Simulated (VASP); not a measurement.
# CoSi2 (Amm2) in VASP: single point with PBE

Aim: the single point of CoSi2 with PBE.

Program: VASP 6.6.1. These are calculated values, not measurements. Logs are shortened: lines on timing, memory, paths and dates and some standing lists are left out, and cuts for length are marked.

### Step 1. The cell of the first run

It takes space group Amm2 (No. 38, orthorhombic). Conventional cell: a = 5.360 Å, b = 7.580 Å, c = 7.580 Å, α = 90.00°, β = 90.00°, γ = 90.00°. Within 2.8 Å of Co (site symmetry mm2) lie 8 Si at 2.08 to 2.57 Å. Co (site symmetry mm2) has 8 Si at 2.32 Å within 3.1 Å. Co (site symmetry m) has 8 Si at 2.32 Å within 3.1 Å. Within 3.1 Å of Si (site symmetry m) lie 4 Co at 2.32 to 2.57 Å and 6 Si at 2.68 Å. Si (site symmetry m) has 4 Co at 2.08 to 2.32 Å and 6 Si at 2.68 Å within 2.8 Å. Within 3.1 Å of Si (site symmetry 1) lie 4 Co at 2.32 to 2.34 Å and 6 Si at 2.68 Å.

### Step 2. Single point, PBE (atom 1 (Co) moved -0.300 Å towards its neighbour atom 2 (Co) at 3.790 Å)

The input, INCAR:

```
  ALGO = Fast
  EDIFF = 1E-6
  ENCUT = 520
  GGA = PE
  ISIF = 2
  ISMEAR = 0
  LASPH = T
  LCHARG = T
  LELF = T
  LREAL = F
  LVHAR = T
  LWAVE = F
  NBANDS = 46
  NELM = 60
  PREC = Accurate
  SIGMA = 0.15
```

The input, KPOINTS:

```
k-points
0
Gamma
  10 10 10
```

The input, POSCAR:

```
CoSi2
1.0
    5.3598781157      0.0000000000      0.0000000000
    0.0000000000     -5.3598781157      0.0000000000
    0.0000000000      0.0000000000     -5.3598781157
Co Si
4 8
Direct
    0.5395777721      0.5395777721      1.0000000000
    0.0000000000      0.0000000000      1.0000000000
    0.0000000000      0.5000000000      0.5000000000
    0.5000000000      0.0000000000      0.5000000000
    0.2500000000      0.2500000000      0.2500000000
    0.7500000000      0.7500000000      0.2500000000
    0.7500000000      0.2500000000      0.7500000000
    0.2500000000      0.7500000000      0.7500000000
    0.7500000000      0.7500000000      0.7500000000
    0.2500000000      0.2500000000      0.7500000000
    0.2500000000      0.7500000000      0.2500000000
    0.7500000000      0.2500000000      0.2500000000
```

Potentials or basis: VASP PAW PBE potentials, release 64 (Co, Si).

The run is started by

```
> cat potpaw_PBE.64/Co/POTCAR potpaw_PBE.64/Si/POTCAR > POTCAR
> mpirun -np 1 vasp_std > vasp.out
```

OUTCAR:

```text
EDIFF = 1E-6
   ENCUT = 520
   GGA = PE
   ISIF = 2
   ISMEAR = 0
   LASPH = T
   LREAL = F
   NELM = 60
   PREC = Accurate

 ion  position               nearest neighbor table
   1  0.540  0.540  0.000-   6 2.08   9 2.08   8 2.34   7 2.34  11 2.34  12 2.34   5 2.57  10 2.57

   2  0.000  0.000  0.000-   5 2.32   6 2.32   7 2.32   8 2.32   9 2.32  10 2.32  11 2.32  12 2.32

   3  0.000  0.500  0.500-   5 2.32   6 2.32   7 2.32   8 2.32   9 2.32  10 2.32  11 2.32  12 2.32

   4  0.500  0.000  0.500-   5 2.32   6 2.32   7 2.32   8 2.32   9 2.32  10 2.32  11 2.32  12 2.32

   5  0.250  0.250  0.250-   2 2.32   3 2.32   4 2.32   1 2.57  10 2.68  11 2.68  12 2.68  10 2.68
                            11 2.68  12 2.68
   6  0.750  0.750  0.250-   1 2.08   2 2.32   3 2.32   4 2.32   9 2.68  11 2.68  12 2.68   9 2.68
                            12 2.68  11 2.68
   7  0.750  0.250  0.750-   2 2.32   3 2.32   4 2.32   1 2.34   9 2.68  10 2.68  12 2.68  12 2.68
                             9 2.68  10 2.68
   8  0.250  0.750  0.750-   2 2.32   3 2.32   4 2.32   1 2.34   9 2.68  10 2.68  11 2.68  11 2.68
                            10 2.68   9 2.68
   9  0.750  0.750  0.750-   1 2.08   2 2.32   3 2.32   4 2.32   6 2.68   7 2.68   8 2.68   6 2.68
                             7 2.68   8 2.68
  10  0.250  0.250  0.750-   2 2.32   3 2.32   4 2.32   1 2.57   5 2.68   7 2.68   8 2.68   5 2.68
                             8 2.68   7 2.68
  11  0.250  0.750  0.250-   2 2.32   3 2.32   4 2.32   1 2.34   5 2.68   6 2.68   8 2.68   8 2.68
                             5 2.68   6 2.68
  12  0.750  0.250  0.250-   2 2.32   3 2.32   4 2.32   1 2.34   5 2.68   6 2.68   7 2.68   7 2.68
                             6 2.68   5 2.68

  LATTYP: Found a simple cubic cell.
 ALAT       =     5.3598781157

  Lattice vectors:

 A1 = (   5.3598781157,   0.0000000000,   0.0000000000)
 A2 = (   0.0000000000,  -5.3598781157,   0.0000000000)
 A3 = (   0.0000000000,   0.0000000000,  -5.3598781157)

Analysis of symmetry for initial positions (statically):
=====================================================================
 Subroutine PRICEL returns:
 Original cell was already a primitive cell.

 Routine SETGRP: Setting up the symmetry group for a
 simple cubic supercell.

 Subroutine GETGRP returns: Found  4 space group operations
 (whereof  4 operations were pure point group operations)
 out of a pool of 48 trial point group operations.

The static configuration has the point symmetry C_2v.

Analysis of symmetry for dynamics (positions and initial velocities):
=====================================================================
 Subroutine PRICEL returns:
 Original cell was already a primitive cell.

 Routine SETGRP: Setting up the symmetry group for a
 simple cubic supercell.

 Subroutine GETGRP returns: Found  4 space group operations
 (whereof  4 operations were pure point group operations)
 out of a pool of 48 trial point group operations.

The dynamic configuration has the point symmetry C_2v.

 Subroutine INISYM returns: Found  4 space group operations
 (whereof  4 operations are pure point group operations),
 and found     1 'primitive' translations

----------------------------------------------------------------------------------------

                                     Primitive cell

  volume of cell :     153.9802

  direct lattice vectors                    reciprocal lattice vectors
     5.359878116  0.000000000  0.000000000     0.186571407  0.000000000  0.000000000
     0.000000000 -5.359878116  0.000000000     0.000000000 -0.186571407  0.000000000
     0.000000000  0.000000000 -5.359878116     0.000000000  0.000000000 -0.186571407

  length of vectors
     5.359878116  5.359878116  5.359878116     0.186571407  0.186571407  0.186571407

  position of ions in fractional coordinates (direct lattice)
     0.539577772  0.539577772  0.000000000
     0.000000000  0.000000000  0.000000000
     0.000000000  0.500000000  0.500000000
     0.500000000  0.000000000  0.500000000
     0.250000000  0.250000000  0.250000000
     0.750000000  0.750000000  0.250000000
     0.750000000  0.250000000  0.750000000
     0.250000000  0.750000000  0.750000000
     0.750000000  0.750000000  0.750000000
     0.250000000  0.250000000  0.750000000
     0.250000000  0.750000000  0.250000000
     0.750000000  0.250000000  0.250000000

  ion indices of the primitive-cell ions
   primitive index   ion index
                 1           1
                 2           2
                 3           3
                 4           4
                 5           5
                 6           6
                 7           7
                 8           8
                 9           9
                10          10
                11          11
                12          12

----------------------------------------------------------------------------------------

 KPOINTS: k-points

Automatic generation of k-mesh.
 Grid dimensions read from file:
 generate k-points for:   10   10   10

 Generating k-lattice:

  Cartesian coordinates                     Fractional coordinates (reciprocal lattice)
     0.018657141  0.000000000  0.000000000     0.100000000  0.000000000  0.000000000
     0.000000000 -0.018657141  0.000000000     0.000000000  0.100000000  0.000000000
     0.000000000  0.000000000 -0.018657141     0.000000000  0.000000000  0.100000000

  Length of vectors
     0.018657141  0.018657141  0.018657141

  Shift w.r.t. Gamma in fractional coordinates (k-lattice)
     0.000000000  0.000000000  0.000000000

 Subroutine IBZKPT returns following result:
 ===========================================

 Found    186 irreducible k-points:

 Following reciprocal coordinates:
            Coordinates               Weight
  0.000000  0.000000  0.000000      1.000000
  0.100000  0.000000  0.000000      4.000000
  0.000000  0.000000  0.100000      2.000000
  0.200000  0.000000  0.000000      4.000000
  0.000000  0.000000  0.200000      2.000000
  0.300000  0.000000  0.000000      4.000000
[... 16 lines left out ...]
  0.400000  0.100000  0.000000      4.000000
  0.000000  0.400000  0.100000      8.000000
 [... further k-points ...]
   k-points           NKPTS =    186   k-points in BZ     NKDIM =    186   number of bands    NBANDS=     46
   number of dos      NEDOS =    301   number of ions     NIONS =     12
   total plane-waves  NPLWV =  64000
   dimension x,y,z NGX =    40 NGY =   40 NGZ =   40
   dimension x,y,z NGXF=    80 NGYF=   80 NGZF=   80
   ions per type =               4   8
   NGX,Y,Z   is equivalent  to a cutoff of  12.41, 12.41, 12.41 a.u.
   NGXF,Y,Z  is equivalent  to a cutoff of  24.81, 24.81, 24.81 a.u.
 SYSTEM =  unknown system
   PREC   = accura    normal or accurate (medium, high low for compatibility)
   ISTART =      0    job   : 0-new  1-cont  2-samecut
   ICHARG =      2    charge: 1-file 2-atom 10-const
   ISPIN  =      1    spin polarized calculation?
   LNONCOLLINEAR =      F non collinear calculations
   LSORBIT =      F    spin-orbit coupling
   LASPH  =      T    aspherical Exc in radial PAW
   ENCUT  =  520.0 eV  38.22 Ry    6.18 a.u.   9.97  9.97  9.97*2*pi/ulx,y,z
   NELM   =     60;   NELMIN=  2; NELMDL= -5     # of ELM steps
   EDIFF  = 0.1E-05   stopping-criterion for ELM
   LREAL  =      F    real-space projection
   EDIFFG = 0.1E-04   stopping-criterion for IOM
   NSW    =      0    number of steps for IOM
   IBRION =     -1    ionic relax: 0-MD 1-quasi-New 2-CG
   NFREE  =      0    steps in history (QN), initial steepest desc. (CG)
   ISIF   =      2    stress and relaxation
   ISYM   =      2    0-nonsym 1-usesym 2-fastsym
   POTIM  = 0.5000    time-step for ionic-motion
   TEBEG  =    0.0;   TEEND  =   0.0 temperature during run
   PSTRESS=    0.0 pullay stress
   NELECT =      68.0000    total number of electrons
   NUPDOWN=      -1.0000    fix difference up-down
   EMIN   =  10.00;   EMAX   =-10.00  energy-range for DOS
   EFERMI =   0.00;   METHOD = LEGACY
   ISMEAR =     0;   SIGMA  =   0.15  broadening in eV -4-tet -1-fermi 0-gaus
   EFERMI_NEDOS =   21; number of points for ismear=-14 and -15
   IALGO  =     68    algorithm
   IMIX   =      4    mixing-type and parameters
     AMIX     =   0.40;   BMIX     =  1.00
     AMIX_MAG =   1.60;   BMIX_MAG =  1.00
  volume/ion in A,a.u.               =      12.83        86.59
  Fermi-wavevector in a.u.,A,eV,Ry     =   1.246684  2.355890 21.146444  1.554220
  Thomas-Fermi vector in A             =   2.380850
   LORBIT       =      0    0 simple, 1 ext, 2 COOP (PROOUT), +10 PAW based schemes
   GGA     = PE    functional components
   LHFCALC =     F    Hartree Fock is set to
   AEXX    =    0.0000 exact exchange contribution
   IVDW    =     0    specifies the selected vdW correction
   LEPSILON=     F    determine dielectric tensor
   LRPA    =     F    only Hartree local field effects (RPA)
 non-spin polarized calculation
 RMM-DIIS sequential band-by-band and
 Gauss-broadening in eV      SIGMA  =   0.15
  energy-cutoff  :      520.00
  volume of cell :      153.98
 maximum number of plane-waves:      4224
   NGX = 19   NGY = 19   NGZ = 19

 number of electron      67.9999984 magnetization

 Free energy of the ion-electron system (eV)
  ---------------------------------------------------
  ext. energy  EPLUGINS =         0.00000000
  ---------------------------------------------------
  free energy    TOTEN  =       -76.55655851 eV

  energy without entropy =      -76.50994012  energy(sigma->0) =      -76.53324932

 E-fermi :  10.0655     XC(G=0): -11.7331

 val. band max:       10.0579037823   @ k =   0.4000   0.4000   0.4000
 cond. band min:      10.0662412025   @ k =  -0.3000   0.4000   0.0000
 fundamental gap:      0.0083374202
 Fermi energy:        10.0654537992

 k-point     1 :       0.0000    0.0000    0.0000
  band No.  band energies     occupation
      1      -3.0412      2.00000
      2       1.0062      2.00000
      3       1.0156      2.00000
      4       1.0190      2.00000
      5       2.8726      2.00000
      6       2.8861      2.00000
[... 38 lines left out ...]
     45      13.6405      0.00000
     46      13.7292      0.00000
[... 1086 lines left out ...]
      6       2.3811      2.00000
[... 38 lines left out ...]
     45      15.1372      0.00000
     46      15.2183      0.00000

 [... further k-points ...]
[... 5 lines left out ...]
  --------------------------------------------------------------------------------------
  -------------------------------------------------------------------------------------
  Total        1.6508769      1.6508769      2.4183121     -1.8196386      0.0000000      0.0000000
  in kB       17.1775223     17.1775223     25.1627546    -18.9335030      0.0000000      0.0000000
  external PRESSURE =      19.8392664 kB  Pullay stress =       0.0000000 kB

 VOLUME and BASIS-vectors are now :
 -----------------------------------------------------------------------------
  energy-cutoff  :      520.00
  volume of cell :      153.98
      direct lattice vectors                 reciprocal lattice vectors
     5.359878116  0.000000000  0.000000000     0.186571407  0.000000000  0.000000000
     0.000000000 -5.359878116  0.000000000     0.000000000 -0.186571407  0.000000000
     0.000000000  0.000000000 -5.359878116     0.000000000  0.000000000 -0.186571407

 POSITION                                       TOTAL-FORCE (eV/Angst)
 -----------------------------------------------------------------------------------
      2.89207     -2.89207      0.00000        -3.234021      3.234021      0.000000
      0.00000      0.00000      0.00000         0.275443     -0.275443      0.000000
      0.00000     -2.67994     -2.67994         0.298015      0.191037      0.000000
      2.67994      0.00000     -2.67994        -0.191037     -0.298015      0.000000
      1.33997     -1.33997     -1.33997         0.253132     -0.253132      0.180901
      4.01991     -4.01991     -1.33997         1.053664     -1.053664     -1.246034
      4.01991     -1.33997     -4.01991         0.049978     -0.069025     -0.009744
      1.33997     -4.01991     -4.01991         0.069025     -0.049978     -0.009744
      4.01991     -4.01991     -4.01991         1.053664     -1.053664      1.246034
      1.33997     -1.33997     -4.01991         0.253132     -0.253132     -0.180901
      1.33997     -4.01991     -1.33997         0.069025     -0.049978      0.009744
      4.01991     -1.33997     -1.33997         0.049978     -0.069025      0.009744
 -----------------------------------------------------------------------------------
    total drift:                                0.000107     -0.000107     -0.000005

  FREE ENERGIE OF THE ION-ELECTRON SYSTEM (eV)
  ---------------------------------------------------
  free  energy   TOTEN  =       -76.5565585135 eV

  energy  without entropy=      -76.5099401192  energy(sigma->0) =      -76.53324932
```

Run time: 36 min. Hardware: 1 thread of Oxide Virtual Turin-like, shared host; peak memory 0.91 GiB.

Results:

```yaml
Free_energy: -76.5566 eV
Pressure: 2.0 GPa
Largest_force: 4.574 eV/Å
Band_gap_on_the_k_mesh: zero (bands 34 and 35 overlap by 1.21 eV)
```

Forces on the atoms (eV/Å):
```
Co  -3.234  3.234  0.000
Co   0.275 -0.275  0.000
Co   0.298  0.191  0.000
Co  -0.191 -0.298  0.000
Si   0.253 -0.253  0.181
Si   1.054 -1.054 -1.246
Si   0.050 -0.069 -0.010
Si   0.069 -0.050 -0.010
Si   1.054 -1.054  1.246
Si   0.253 -0.253 -0.181
Si   0.069 -0.050  0.010
Si   0.050 -0.069  0.010
```

Stress tensor (GPa, compression positive):
```
 1.72 -1.89  0.00
-1.89  1.72  0.00
 0.00  0.00  2.52
```

Caveat: the cell differs from its parent crystal (atom 1 (Co) moved -0.300 Å towards its neighbour atom 2 (Co) at 3.790 Å); the run has no spin polarisation; forces of over 1 eV/Å act on the atoms, so gaps and moduli don't describe the material at rest.
